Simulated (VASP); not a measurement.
# BP (F-43m) in VASP: further runs

BP is run at these levels: LDA, PBEsol, r2SCAN, PBE; tasks: electric field gradients.

Program: VASP 6.6.1. These are calculated values, not measurements. Logs are shortened: lines on timing, memory, paths and dates and some standing lists are left out, and cuts for length are marked.

## 1. The cell of the first run

It takes space group F-43m (No. 216, cubic). Conventional cell: a = 4.538 Å, b = 4.538 Å, c = 4.538 Å, α = 90.00°, β = 90.00°, γ = 90.00°. Within 2.6 Å of B (site symmetry -43m) lie 4 P at 1.97 Å. Within 2.6 Å of P (site symmetry -43m) lie 4 B at 1.97 Å.

## 2. Electric field gradients, LDA

Contents of INCAR:

```
SYSTEM = BP
  ALGO = Normal
  EDIFF = 1E-8
  ENCUT = 420
  GGA = CA
  GGA_COMPAT = .FALSE.
  ISIF = 2
  ISMEAR = -1
  LASPH = .TRUE.
  LCHARG = .FALSE.
  LEFG = .TRUE.
  LREAL = .FALSE.
  LWAVE = .FALSE.
  NBANDS = 11
  NELM = 120
  PREC = Accurate
  SIGMA = 0.02
```

Contents of KPOINTS:

```
k-points
0
G
  16 16 16
  0 0 0
```

Contents of POSCAR:

```
BP
1.0
    0.0000000000      2.2690000000      2.2690000000
    2.2690000000      0.0000000000      2.2690000000
    2.2690000000      2.2690000000      0.0000000000
B P
1 1
Direct
    0.0000000000      0.0000000000      0.0000000000
    0.2500000000      0.2500000000      0.2500000000
```

Potentials or basis: VASP PAW LDA potentials, release 64 (B, P).

Started as:

```
cat potpaw_LDA.64/B/POTCAR potpaw_LDA.64/P/POTCAR > POTCAR
mpirun -np 1 vasp_std > vasp.out
```

OUTCAR:

```text
SYSTEM = BP
   EDIFF = 1E-8
   ENCUT = 420
   GGA = CA
   ISIF = 2
   ISMEAR = -1
   LASPH = .TRUE.
   LREAL = .FALSE.
   NELM = 120
   PREC = Accurate

 ion  position               nearest neighbor table
   1  0.000  0.000  0.000-   2 1.97   2 1.97   2 1.97   2 1.97
   2  0.250  0.250  0.250-   1 1.97   1 1.97   1 1.97   1 1.97

  LATTYP: Found a face centered cubic cell.
 ALAT       =     4.5380000000

  Lattice vectors:

 A1 = (   0.0000000000,   2.2690000000,   2.2690000000)
 A2 = (   2.2690000000,   0.0000000000,   2.2690000000)
 A3 = (   2.2690000000,   2.2690000000,   0.0000000000)

Analysis of symmetry for initial positions (statically):
=====================================================================
 Subroutine PRICEL returns:
 Original cell was already a primitive cell.

 Routine SETGRP: Setting up the symmetry group for a
 face centered cubic supercell.

 Subroutine GETGRP returns: Found 24 space group operations
 (whereof 24 operations were pure point group operations)
 out of a pool of 48 trial point group operations.

The static configuration has the point symmetry T_d .

Analysis of symmetry for dynamics (positions and initial velocities):
=====================================================================
 Subroutine PRICEL returns:
 Original cell was already a primitive cell.

 Routine SETGRP: Setting up the symmetry group for a
 face centered cubic supercell.

 Subroutine GETGRP returns: Found 24 space group operations
 (whereof 24 operations were pure point group operations)
 out of a pool of 48 trial point group operations.

The dynamic configuration has the point symmetry T_d .

 Subroutine INISYM returns: Found 24 space group operations
 (whereof 24 operations are pure point group operations),
 and found     1 'primitive' translations

----------------------------------------------------------------------------------------

                                     Primitive cell

  volume of cell :      23.3633

  direct lattice vectors                    reciprocal lattice vectors
     0.000000000  2.269000000  2.269000000    -0.220361393  0.220361393  0.220361393
     2.269000000  0.000000000  2.269000000     0.220361393 -0.220361393  0.220361393
     2.269000000  2.269000000  0.000000000     0.220361393  0.220361393 -0.220361393

  length of vectors
     3.208850573  3.208850573  3.208850573     0.381677128  0.381677128  0.381677128

  position of ions in fractional coordinates (direct lattice)
     0.000000000  0.000000000  0.000000000
     0.250000000  0.250000000  0.250000000

  ion indices of the primitive-cell ions
   primitive index   ion index
                 1           1
                 2           2

----------------------------------------------------------------------------------------

 KPOINTS: k-points

Automatic generation of k-mesh.
 Grid dimensions read from file:
 generate k-points for:   16   16   16

 Generating k-lattice:

  Cartesian coordinates                     Fractional coordinates (reciprocal lattice)
    -0.013772587  0.013772587  0.013772587     0.062500000  0.000000000  0.000000000
     0.013772587 -0.013772587  0.013772587     0.000000000  0.062500000  0.000000000
     0.013772587  0.013772587 -0.013772587     0.000000000  0.000000000  0.062500000

  Length of vectors
     0.023854821  0.023854821  0.023854821

  Shift w.r.t. Gamma in fractional coordinates (k-lattice)
     0.000000000  0.000000000  0.000000000

 Subroutine IBZKPT returns following result:
 ===========================================

 Found    145 irreducible k-points:

 Following reciprocal coordinates:
            Coordinates               Weight
  0.000000  0.000000  0.000000      1.000000
  0.062500  0.000000  0.000000      8.000000
  0.125000  0.000000  0.000000      8.000000
  0.187500  0.000000  0.000000      8.000000
  0.250000  0.000000  0.000000      8.000000
  0.312500  0.000000  0.000000      8.000000
[... 16 lines left out ...]
 -0.125000  0.062500  0.000000     24.000000
 -0.062500  0.062500  0.000000     12.000000
 [... further k-points ...]
   k-points           NKPTS =    145   k-points in BZ     NKDIM =    145   number of bands    NBANDS=     11
   number of dos      NEDOS =    301   number of ions     NIONS =      2
   total plane-waves  NPLWV =  13824
   dimension x,y,z NGX =    24 NGY =   24 NGZ =   24
   dimension x,y,z NGXF=    48 NGYF=   48 NGZF=   48
   ions per type =               1   1
   NGX,Y,Z   is equivalent  to a cutoff of  12.43, 12.43, 12.43 a.u.
   NGXF,Y,Z  is equivalent  to a cutoff of  24.87, 24.87, 24.87 a.u.
 SYSTEM =  BP
   PREC   = accura    normal or accurate (medium, high low for compatibility)
   ISTART =      0    job   : 0-new  1-cont  2-samecut
   ICHARG =      2    charge: 1-file 2-atom 10-const
   ISPIN  =      1    spin polarized calculation?
   LNONCOLLINEAR =      F non collinear calculations
   LSORBIT =      F    spin-orbit coupling
   LASPH  =      T    aspherical Exc in radial PAW
   ENCUT  =  420.0 eV  30.87 Ry    5.56 a.u.   5.36  5.36  5.36*2*pi/ulx,y,z
   NELM   =    120;   NELMIN=  2; NELMDL= -5     # of ELM steps
   EDIFF  = 0.1E-07   stopping-criterion for ELM
   LREAL  =      F    real-space projection
   EDIFFG = 0.1E-06   stopping-criterion for IOM
   NSW    =      0    number of steps for IOM
   IBRION =     -1    ionic relax: 0-MD 1-quasi-New 2-CG
   NFREE  =      0    steps in history (QN), initial steepest desc. (CG)
   ISIF   =      2    stress and relaxation
   ISYM   =      2    0-nonsym 1-usesym 2-fastsym
   POTIM  = 0.5000    time-step for ionic-motion
   TEBEG  =    0.0;   TEEND  =   0.0 temperature during run
   PSTRESS=    0.0 pullay stress
   NELECT =       8.0000    total number of electrons
   NUPDOWN=      -1.0000    fix difference up-down
   EMIN   =  10.00;   EMAX   =-10.00  energy-range for DOS
   EFERMI =   0.00;   METHOD = LEGACY
   ISMEAR =    -1;   SIGMA  =   0.02  broadening in eV -4-tet -1-fermi 0-gaus
   EFERMI_NEDOS =   21; number of points for ismear=-14 and -15
   IALGO  =     38    algorithm
   IMIX   =      4    mixing-type and parameters
     AMIX     =   0.40;   BMIX     =  1.00
     AMIX_MAG =   1.60;   BMIX_MAG =  1.00
  volume/ion in A,a.u.               =      11.68        78.83
  Fermi-wavevector in a.u.,A,eV,Ry     =   1.145320  2.164342 17.847562  1.311759
  Thomas-Fermi vector in A             =   2.282009
   LORBIT       =      0    0 simple, 1 ext, 2 COOP (PROOUT), +10 PAW based schemes
   GGA     = CA    functional components
   LHFCALC =     F    Hartree Fock is set to
   AEXX    =    0.0000 exact exchange contribution
   IVDW    =     0    specifies the selected vdW correction
   LEPSILON=     F    determine dielectric tensor
   LRPA    =     F    only Hartree local field effects (RPA)
 non-spin polarized calculation
  energy-cutoff  :      420.00
  volume of cell :       23.36
 maximum number of plane-waves:       469
 NGX is ok and might be reduce to    24

 number of electron       8.0000000 magnetization

 Free energy of the ion-electron system (eV)
  ---------------------------------------------------
  ext. energy  EPLUGINS =         0.00000000
  ---------------------------------------------------
  free energy    TOTEN  =       -14.38694278 eV

  energy without entropy =      -14.38694278  energy(sigma->0) =      -14.38694278

 E-fermi :   7.7540     XC(G=0): -11.0880

 val. band max:        7.4061646015   @ k =   0.0000   0.0000   0.0000
 cond. band min:       8.6042779006   @ k =   0.4375   0.4375   0.0000
 fundamental gap:      1.1981132992
 Fermi energy:         7.7539898753

 k-point     1 :       0.0000    0.0000    0.0000
  band No.  band energies     occupation
      1      -7.9840      2.00000
      2       7.4062      2.00000
      3       7.4062      2.00000
      4       7.4062      2.00000
      5      10.7846      0.00000
      6      10.7846      0.00000
      7      10.7846      0.00000
      8      14.7751      0.00000
      9      18.6628      0.00000
     10      19.5881      0.00000
     11      19.5881      0.00000
[... 309 lines left out ...]
 k-point    24 :      -0.0625    0.0625    0.0000
  band No.  band energies     occupation
      1      -7.7966      2.00000
      2       6.2949      2.00000
      3       6.6460      2.00000
      4       7.3102      2.00000
      5      10.9708      0.00000
      6      11.1780      0.00000
      7      11.5312      0.00000
      8      15.2556      0.00000
      9      18.4653      0.00000
     10      19.2372      0.00000
     11      19.2856      0.00000

 [... further k-points ...]

------------------------ aborting loop because EDIFF is reached ----------------------------------------

  FORCE on cell =-STRESS in cart. coord.  units (eV):
  Direction    XX          YY          ZZ          XY          YZ          ZX
  --------------------------------------------------------------------------------------
  -------------------------------------------------------------------------------------
  Total       -0.7707187     -0.7707187     -0.7707187      0.0000000      0.0000000     -0.0000000
  in kB      -52.8534059    -52.8534059    -52.8534059      0.0000000      0.0000000     -0.0000000
  external PRESSURE =     -52.8534059 kB  Pullay stress =       0.0000000 kB

 VOLUME and BASIS-vectors are now :
 -----------------------------------------------------------------------------
  energy-cutoff  :      420.00
  volume of cell :       23.36
      direct lattice vectors                 reciprocal lattice vectors
     0.000000000  2.269000000  2.269000000    -0.220361393  0.220361393  0.220361393
     2.269000000  0.000000000  2.269000000     0.220361393 -0.220361393  0.220361393
     2.269000000  2.269000000  0.000000000     0.220361393  0.220361393 -0.220361393

 POSITION                                       TOTAL-FORCE (eV/Angst)
 -----------------------------------------------------------------------------------
      0.00000      0.00000      0.00000         0.000000      0.000000      0.000000
      1.13450      1.13450      1.13450        -0.000000     -0.000000     -0.000000
 -----------------------------------------------------------------------------------
    total drift:                                0.000000      0.000000      0.000000

  FREE ENERGIE OF THE ION-ELECTRON SYSTEM (eV)
  ---------------------------------------------------
  free  energy   TOTEN  =       -14.3869427841 eV

  energy  without entropy=      -14.3869427841  energy(sigma->0) =      -14.38694278

 Electric field gradients (V/A^2)
---------------------------------------------------------------------
 ion       V_xx      V_yy      V_zz      V_xy      V_xz      V_yz
---------------------------------------------------------------------
   1      -0.000     0.000    -0.000     0.000     0.000     0.000
   2      -0.000    -0.000     0.000    -0.000    -0.000    -0.000
---------------------------------------------------------------------

 Electric field gradients after diagonalization (V/A^2)
 (convention: |V_zz| > |V_xx| > |V_yy|)
----------------------------------------------------------------------
 ion       V_xx      V_yy      V_zz     asymmetry (V_yy - V_xx)/ V_zz
----------------------------------------------------------------------
   1      -0.000    -0.000     0.000       0.000
   2       0.000     0.000    -0.000       0.000
----------------------------------------------------------------------

           NMR quadrupolar parameters

 Cq : quadrupolar parameter    Cq=e*Q*V_zz/h
 eta: asymmetry parameters     (V_yy - V_xx)/ V_zz
 Q  : nuclear electric quadrupole moment in mb (millibarn)
----------------------------------------------------------------------
 ion       Cq(MHz)       eta       Q (mb)
----------------------------------------------------------------------
   1       0.000       0.000       1.000
   2      -0.000       0.000       1.000
----------------------------------------------------------------------
```

Wall time 10 s (1 thread of Intel Xeon 6975P-C (Granite Rapids), shared host); peak memory 0.14 GiB.

Results:

- Free energy: -14.3869 eV
- Pressure: -5.3 GPa
- Band gap on the k mesh: 1.20 eV (least direct gap 3.38 eV)
- Largest electric field gradient by atom: under 0.05 V/Å² on every atom

Levels at points of the mesh, in eV from the valence-band top:
| k point | band 1 | band 2 | band 3 | band 4 | band 5 | band 6 | band 7 | band 8 | band 9 |
| --- | --- | --- | --- | --- | --- | --- | --- | --- | --- |
| (0.00, 0.00, 0.00) | -15.39 | 0.00 | 0.00 | 0.00 | 3.38 | 3.38 | 3.38 | 7.37 | 11.26 |
| (0.50, 0.00, 0.00) | -12.06 | -9.01 | -1.75 | -1.75 | 3.78 | 4.68 | 4.68 | 9.92 | 14.54 |
| (0.50, 0.50, 0.00) | -10.56 | -8.49 | -4.11 | -4.11 | 1.30 | 1.55 | 12.00 | 12.00 | 14.97 |

Caveat: the cell stands under tension.

## 3. Electric field gradients, PBEsol

Contents of INCAR:

```
PREC = Accurate
ENCUT = 420
EDIFF = 1E-8
ISMEAR = -1
SIGMA = 0.02
LREAL = F
LASPH = T
NELM = 120
ALGO = Normal
ISIF = 2
LWAVE = F
LCHARG = F
GGA = PS
LEFG = T
NBANDS = 11
GGA_COMPAT = F
```

Contents of KPOINTS:

```
Automatic mesh
0
Gamma
  16 16 16
```

POSCAR is that of step 2.

Potentials or basis: VASP PAW PBE potentials, release 64 (B, P).

Started as:

```
cat potpaw_PBE.64/B/POTCAR potpaw_PBE.64/P/POTCAR > POTCAR
mpirun -np 1 vasp_std > vasp.out
```

OUTCAR:

```text
PREC = Accurate
   ENCUT = 420
   EDIFF = 1E-8
   ISMEAR = -1
   LREAL = F
   LASPH = T
   NELM = 120
   ISIF = 2
   GGA = PS

 ion  position               nearest neighbor table
   1  0.000  0.000  0.000-   2 1.97   2 1.97   2 1.97   2 1.97
   2  0.250  0.250  0.250-   1 1.97   1 1.97   1 1.97   1 1.97

  LATTYP: Found a face centered cubic cell.
 ALAT       =     4.5380000000

  Lattice vectors:

 A1 = (   0.0000000000,   2.2690000000,   2.2690000000)
 A2 = (   2.2690000000,   0.0000000000,   2.2690000000)
 A3 = (   2.2690000000,   2.2690000000,   0.0000000000)

[... 547 lines left out ...]
  free  energy   TOTEN  =       -13.6720738901 eV

  energy  without entropy=      -13.6720738901  energy(sigma->0) =      -13.67207389

 Electric field gradients (V/A^2)
---------------------------------------------------------------------
 ion       V_xx      V_yy      V_zz      V_xy      V_xz      V_yz
---------------------------------------------------------------------
   1      -0.000     0.000    -0.000     0.000     0.000     0.000
   2      -0.000     0.000     0.000    -0.000    -0.000    -0.000
---------------------------------------------------------------------

 Electric field gradients after diagonalization (V/A^2)
 (convention: |V_zz| > |V_xx| > |V_yy|)
----------------------------------------------------------------------
 ion       V_xx      V_yy      V_zz     asymmetry (V_yy - V_xx)/ V_zz
----------------------------------------------------------------------
   1      -0.000    -0.000     0.000       0.000
   2       0.000     0.000    -0.000       0.000
----------------------------------------------------------------------

           NMR quadrupolar parameters

 Cq : quadrupolar parameter    Cq=e*Q*V_zz/h
 eta: asymmetry parameters     (V_yy - V_xx)/ V_zz
 Q  : nuclear electric quadrupole moment in mb (millibarn)
----------------------------------------------------------------------
 ion       Cq(MHz)       eta       Q (mb)
----------------------------------------------------------------------
   1       0.000       0.000       1.000
   2      -0.000       0.000       1.000
----------------------------------------------------------------------
```

Wall time 12 s (1 thread of Intel Xeon 6975P-C (Granite Rapids), shared host); peak memory 0.14 GiB.

Results:

| Quantity | Value |
| --- | --- |
| Free energy | -13.6721 eV |
| Pressure | -1.8 GPa |
| Band gap on the k mesh | 1.14 eV (least direct gap 3.36 eV) |
| Largest electric field gradient by atom | under 0.05 V/Å² on every atom |

Caveat: the PAW data sets were made with another functional, which shifts forces and pressure a little.

(Part 1 of 2 ends here.)
